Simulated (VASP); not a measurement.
# Sc6As (I4/mcm) in VASP: single point with PBE

Aim: the single point of Sc6As with PBE.

Program: VASP 6.6.1. These are calculated values, not measurements. Logs are shortened: lines on timing, memory, paths and dates and some standing lists are left out, and cuts for length are marked.

### Step 1. The cell of the first run

It takes space group I4/mcm (No. 140, tetragonal). The conventional cell has a = 11.141 Å, b = 11.141 Å, c = 5.292 Å, α = 90.00°, β = 90.00°, γ = 90.00°. Sc (site symmetry m2m) has 13 Sc at 3.11 to 3.61 Å within 4.1 Å. Sc (site symmetry m) has 2 As at 2.82 Å and 11 Sc at 3.11 to 3.53 Å within 3.7 Å. Within 3.5 Å of As (site symmetry 422) lie 2 As at 2.65 Å and 8 Sc at 2.82 Å.

### Step 2. Single point, PBE

INCAR reads:

```
ALGO = Fast
EDIFF = 1E-7
ENCUT = 520
GGA = PE
ISIF = 2
ISMEAR = 0
LASPH = T
LCHARG = F
LREAL = F
LWAVE = F
NBANDS = 84
NELM = 100
PREC = Accurate
SIGMA = 0.2
```

KPOINTS reads:

```
k-points
0
Gamma
  4 4 4
```

POSCAR reads:

```
Sc6As
1.0
   -5.5702899711      5.5702899711      2.6459637555
    5.5702899711     -5.5702899711      2.6459637555
    5.5702899711      5.5702899711     -2.6459637555
Sc As
12 2
Direct
    0.3899615591      0.8899615591      0.2799231182
    0.6100384409      0.1100384409      0.7200768818
    0.8899615591      0.6100384409      0.5000000000
    0.1100384409      0.3899615591      0.5000000000
    0.7979446901      0.9037780034      0.7017226935
    0.5962219966      0.7020553099      0.2982773065
    0.2020553099      0.0962219966      0.2982773065
    0.4037780034      0.2979446901      0.7017226935
    0.9037780034      0.2020553099      0.1058333134
    0.7020553099      0.4037780034      0.1058333134
    0.0962219966      0.7979446901      0.8941666866
    0.2979446901      0.5962219966      0.8941666866
    0.2500000000      0.2500000000      0.0000000000
    0.7500000000      0.7500000000      0.0000000000
```

Potentials or basis: VASP PAW PBE potentials, release 64 (Sc_sv, As).

Command:

```console
$ cat potpaw_PBE.64/Sc_sv/POTCAR potpaw_PBE.64/As/POTCAR > POTCAR
$ mpirun -np 1 vasp_std > vasp.out
```

OUTCAR:

```text
EDIFF = 1E-7
   ENCUT = 520
   GGA = PE
   ISIF = 2
   ISMEAR = 0
   LASPH = T
   LREAL = F
   NELM = 100
   PREC = Accurate

 ion  position               nearest neighbor table
   1  0.390  0.890  0.280-   6 3.11   7 3.11   9 3.38  10 3.38   9 3.38  10 3.38  11 3.43  12 3.43

   2  0.610  0.110  0.720-   5 3.11   8 3.11  12 3.38  11 3.38  12 3.38  11 3.38   9 3.43  10 3.43

   3  0.890  0.610  0.500-  10 3.11  11 3.11   7 3.38   8 3.38   8 3.38   7 3.38   6 3.43   5 3.43
[... 9 lines left out ...]
   8  0.404  0.298  0.702-  14 2.82  13 2.82   2 3.11   5 3.13   5 3.13   7 3.18   3 3.38   3 3.38
                            11 3.41  11 3.41   4 3.43
   9  0.904  0.202  0.106-  14 2.82  13 2.82   4 3.11  12 3.13  12 3.13  10 3.18   1 3.38   1 3.38
                             6 3.41   6 3.41   2 3.43
  10  0.702  0.404  0.106-  13 2.82  14 2.82   3 3.11  11 3.13  11 3.13   9 3.18   1 3.38   1 3.38
                             7 3.41   7 3.41   2 3.43
  11  0.096  0.798  0.894-  13 2.82  14 2.82   3 3.11  10 3.13  10 3.13  12 3.18   2 3.38   2 3.38
                             8 3.41   8 3.41   1 3.43
  12  0.298  0.596  0.894-  14 2.82  13 2.82   4 3.11   9 3.13   9 3.13  11 3.18   2 3.38   2 3.38
                             5 3.41   5 3.41   1 3.43
  13  0.250  0.250  0.000-  14 2.65  14 2.65   5 2.82   6 2.82   7 2.82   8 2.82  10 2.82  11 2.82
                             9 2.82  12 2.82
  14  0.750  0.750  0.000-  13 2.65  13 2.65   7 2.82   8 2.82   5 2.82   6 2.82   9 2.82  12 2.82
                            11 2.82  10 2.82

  LATTYP: Found a body centered tetragonal cell.
 ALAT       =    11.1405799422
 C/A-ratio  =     0.4750136473

  Lattice vectors:

 A1 = (  -5.5702899711,   5.5702899711,   2.6459637555)
 A2 = (   5.5702899711,  -5.5702899711,   2.6459637555)
 A3 = (   5.5702899711,   5.5702899711,  -2.6459637555)

Analysis of symmetry for initial positions (statically):
=====================================================================
 Subroutine PRICEL returns:
 Original cell was already a primitive cell.

 Routine SETGRP: Setting up the symmetry group for a
 body centered tetragonal supercell.

 Subroutine GETGRP returns: Found 16 space group operations
 (whereof  8 operations were pure point group operations)
 out of a pool of 16 trial point group operations.

The static configuration has the point symmetry C_4h.
 The point group associated with its full space group is D_4h.

Analysis of symmetry for dynamics (positions and initial velocities):
=====================================================================
 Subroutine PRICEL returns:
 Original cell was already a primitive cell.

 Routine SETGRP: Setting up the symmetry group for a
 body centered tetragonal supercell.

 Subroutine GETGRP returns: Found 16 space group operations
 (whereof  8 operations were pure point group operations)
 out of a pool of 16 trial point group operations.

The dynamic configuration has the point symmetry C_4h.
 The point group associated with its full space group is D_4h.

 Subroutine INISYM returns: Found 16 space group operations
 (whereof  8 operations are pure point group operations),
 and found     1 'primitive' translations

----------------------------------------------------------------------------------------

                                     Primitive cell

  volume of cell :     328.3972

  direct lattice vectors                    reciprocal lattice vectors
    -5.570289971  5.570289971  2.645963755     0.000000000  0.089761934  0.188967063
     5.570289971 -5.570289971  2.645963755     0.089761934  0.000000000  0.188967063
     5.570289971  5.570289971 -2.645963755     0.089761934  0.089761934  0.000000000

  length of vectors
     8.310077311  8.310077311  8.310077311     0.209202667  0.209202667  0.126942544

  position of ions in fractional coordinates (direct lattice)
     0.389961559  0.889961559  0.279923118
     0.610038441  0.110038441  0.720076882
     0.889961559  0.610038441  0.500000000
     0.110038441  0.389961559  0.500000000
     0.797944690  0.903778003  0.701722694
     0.596221997  0.702055310  0.298277306
[... 40 lines left out ...]

  Length of vectors
     0.052300667  0.052300667  0.031735636

  Shift w.r.t. Gamma in fractional coordinates (k-lattice)
     0.000000000  0.000000000  0.000000000

 Subroutine IBZKPT returns following result:
 ===========================================

 Found     13 irreducible k-points:

 Following reciprocal coordinates:
            Coordinates               Weight
  0.000000  0.000000  0.000000      1.000000
  0.250000 -0.000000  0.000000      8.000000
  0.500000 -0.000000  0.000000      4.000000
  0.250000  0.250000  0.000000      8.000000
  0.500000  0.250000  0.000000     16.000000
 -0.250000  0.250000  0.000000      4.000000
  0.500000  0.500000  0.000000      2.000000
  0.250000  0.250000  0.250000      2.000000
 -0.250000  0.250000  0.250000      4.000000
  0.500000  0.500000  0.250000      4.000000
 -0.250000  0.500000  0.250000      8.000000
 -0.250000 -0.250000  0.250000      2.000000
  0.500000  0.500000  0.500000      1.000000
   k-points           NKPTS =     13   k-points in BZ     NKDIM =     13   number of bands    NBANDS=     84
   number of dos      NEDOS =    301   number of ions     NIONS =     14
   total plane-waves  NPLWV = 262144
   dimension x,y,z NGX =    64 NGY =   64 NGZ =   64
   dimension x,y,z NGXF=   128 NGYF=  128 NGZF=  128
   ions per type =              12   2
   NGX,Y,Z   is equivalent  to a cutoff of  12.80, 12.80, 12.80 a.u.
   NGXF,Y,Z  is equivalent  to a cutoff of  25.61, 25.61, 25.61 a.u.
 SYSTEM =  unknown system
   PREC   = accura    normal or accurate (medium, high low for compatibility)
   ISTART =      0    job   : 0-new  1-cont  2-samecut
   ICHARG =      2    charge: 1-file 2-atom 10-const
   ISPIN  =      1    spin polarized calculation?
   LNONCOLLINEAR =      F non collinear calculations
   LSORBIT =      F    spin-orbit coupling
   LASPH  =      T    aspherical Exc in radial PAW
   ENCUT  =  520.0 eV  38.22 Ry    6.18 a.u.  15.45 15.45 15.45*2*pi/ulx,y,z
   NELM   =    100;   NELMIN=  2; NELMDL= -5     # of ELM steps
   EDIFF  = 0.1E-06   stopping-criterion for ELM
   LREAL  =      F    real-space projection
   EDIFFG = 0.1E-05   stopping-criterion for IOM
   NSW    =      0    number of steps for IOM
   IBRION =     -1    ionic relax: 0-MD 1-quasi-New 2-CG
   NFREE  =      0    steps in history (QN), initial steepest desc. (CG)
   ISIF   =      2    stress and relaxation
   ISYM   =      2    0-nonsym 1-usesym 2-fastsym
   POTIM  = 0.5000    time-step for ionic-motion
   TEBEG  =    0.0;   TEEND  =   0.0 temperature during run
   PSTRESS=    0.0 pullay stress
   NELECT =     142.0000    total number of electrons
   NUPDOWN=      -1.0000    fix difference up-down
   EMIN   =  10.00;   EMAX   =-10.00  energy-range for DOS
   EFERMI =   0.00;   METHOD = LEGACY
   ISMEAR =     0;   SIGMA  =   0.20  broadening in eV -4-tet -1-fermi 0-gaus
   EFERMI_NEDOS =   21; number of points for ismear=-14 and -15
   IALGO  =     68    algorithm
   IMIX   =      4    mixing-type and parameters
     AMIX     =   0.40;   BMIX     =  1.00
     AMIX_MAG =   1.60;   BMIX_MAG =  1.00
  volume/ion in A,a.u.               =      23.46       158.30
  Fermi-wavevector in a.u.,A,eV,Ry     =   1.237954  2.339394 20.851332  1.532530
  Thomas-Fermi vector in A             =   2.372499
   LORBIT       =      0    0 simple, 1 ext, 2 COOP (PROOUT), +10 PAW based schemes
   GGA     = PE    functional components
   LHFCALC =     F    Hartree Fock is set to
   AEXX    =    0.0000 exact exchange contribution
   IVDW    =     0    specifies the selected vdW correction
   LEPSILON=     F    determine dielectric tensor
   LRPA    =     F    only Hartree local field effects (RPA)
 non-spin polarized calculation
 RMM-DIIS sequential band-by-band and
 Gauss-broadening in eV      SIGMA  =   0.20
  energy-cutoff  :      520.00
  volume of cell :      328.40
 maximum number of plane-waves:      8874
 NGX is ok and might be reduce to    64

 number of electron     142.0000000 magnetization

 Free energy of the ion-electron system (eV)
  ---------------------------------------------------
  ext. energy  EPLUGINS =         0.00000000
  ---------------------------------------------------
  free energy    TOTEN  =       -88.58752034 eV

  energy without entropy =      -88.06029477  energy(sigma->0) =      -88.32390755

 E-fermi :   4.0542     XC(G=0): -10.0049

 val. band max:        4.0520047344   @ k =   0.5000   0.5000   0.5000
 cond. band min:       4.0610192633   @ k =  -0.2500   0.5000   0.2500
 fundamental gap:      0.0090145289
 Fermi energy:         4.0541747323

 k-point     1 :       0.0000    0.0000    0.0000
  band No.  band energies     occupation
      1     -45.5345      2.00000
      2     -45.5225      2.00000
      3     -45.5225      2.00000
      4     -45.5208      2.00000
      5     -45.3310      2.00000
      6     -45.3140      2.00000
[... 1107 lines left out ...]
     82       5.4970      0.00000
     83       5.5111      0.00000
 [bands above 83 left out]

------------------------ aborting loop because EDIFF is reached ----------------------------------------

  FORCE on cell =-STRESS in cart. coord.  units (eV):
  Direction    XX          YY          ZZ          XY          YZ          ZX
  --------------------------------------------------------------------------------------
  -------------------------------------------------------------------------------------
  Total        0.2475580      0.2475580      0.0305037      0.0000000      0.0000000      0.0000000
  in kB        1.2077804      1.2077804      0.1488210      0.0000000      0.0000000      0.0000000
  external PRESSURE =       0.8547940 kB  Pullay stress =       0.0000000 kB

 VOLUME and BASIS-vectors are now :
 -----------------------------------------------------------------------------
  energy-cutoff  :      520.00
  volume of cell :      328.40
      direct lattice vectors                 reciprocal lattice vectors
    -5.570289971  5.570289971  2.645963755     0.000000000  0.089761934  0.188967063
     5.570289971 -5.570289971  2.645963755     0.089761934  0.000000000  0.188967063
     5.570289971  5.570289971 -2.645963755     0.089761934  0.089761934  0.000000000

 POSITION                                       TOTAL-FORCE (eV/Angst)
 -----------------------------------------------------------------------------------
      4.34440     -1.22589      2.64596         0.051315      0.051315      0.000000
      1.22589      6.79618      0.00000        -0.051315     -0.051315     -0.000000
      1.22589      4.34440      2.64596        -0.051315      0.051315     -0.000000
      4.34440      1.22589      0.00000         0.051315     -0.051315     -0.000000
      4.49832      3.31928      2.64596        -0.000789     -0.024081     -0.000000
      2.25101      1.07197      2.64596         0.024081      0.000789      0.000000
      1.07197      2.25101      0.00000         0.000789      0.024081      0.000000
      3.31928      4.49832      0.00000        -0.024081     -0.000789     -0.000000
     -3.31928      4.49832      2.64596         0.024081     -0.000789     -0.000000
     -1.07197      2.25101      2.64596        -0.000789      0.024081     -0.000000
      8.88957      1.07197      0.00000        -0.024081      0.000789      0.000000
      6.64226      3.31928      0.00000         0.000789     -0.024081      0.000000
      0.00000      0.00000      1.32298        -0.000000      0.000000     -0.000000
      0.00000      0.00000      3.96895        -0.000000      0.000000     -0.000000
 -----------------------------------------------------------------------------------
    total drift:                               -0.000000      0.000000      0.000000

  FREE ENERGIE OF THE ION-ELECTRON SYSTEM (eV)
  ---------------------------------------------------
  free  energy   TOTEN  =       -88.5875203427 eV

  energy  without entropy=      -88.0602947660  energy(sigma->0) =      -88.32390755
```

Run time: 35 min. Hardware: 1 thread of Intel Xeon Platinum 8259CL at 2.50GHz (Skylake/Cascade Lake), shared host; peak memory 0.71 GiB.

Results:

| Quantity | Value |
| --- | --- |
| Free energy | -88.5875 eV |
| Pressure | 0.1 GPa |
| Largest force | 0.073 eV/Å |
| Band gap on the k mesh | zero (bands 71 and 72 overlap by 0.32 eV) |

Forces in eV/Å, atoms in the order of the input:
```
Sc   0.051  0.051  0.000
Sc  -0.051 -0.051  0.000
Sc  -0.051  0.051  0.000
Sc   0.051 -0.051  0.000
Sc  -0.001 -0.024  0.000
Sc   0.024  0.001  0.000
Sc   0.001  0.024  0.000
Sc  -0.024 -0.001  0.000
Sc   0.024 -0.001  0.000
Sc  -0.001  0.024  0.000
Sc  -0.024  0.001  0.000
Sc   0.001 -0.024  0.000
As   0.000  0.000  0.000
As   0.000  0.000  0.000
```

Stress tensor (GPa, compression positive):
```
0.12 0.00 0.00
0.00 0.12 0.00
0.00 0.00 0.01
```
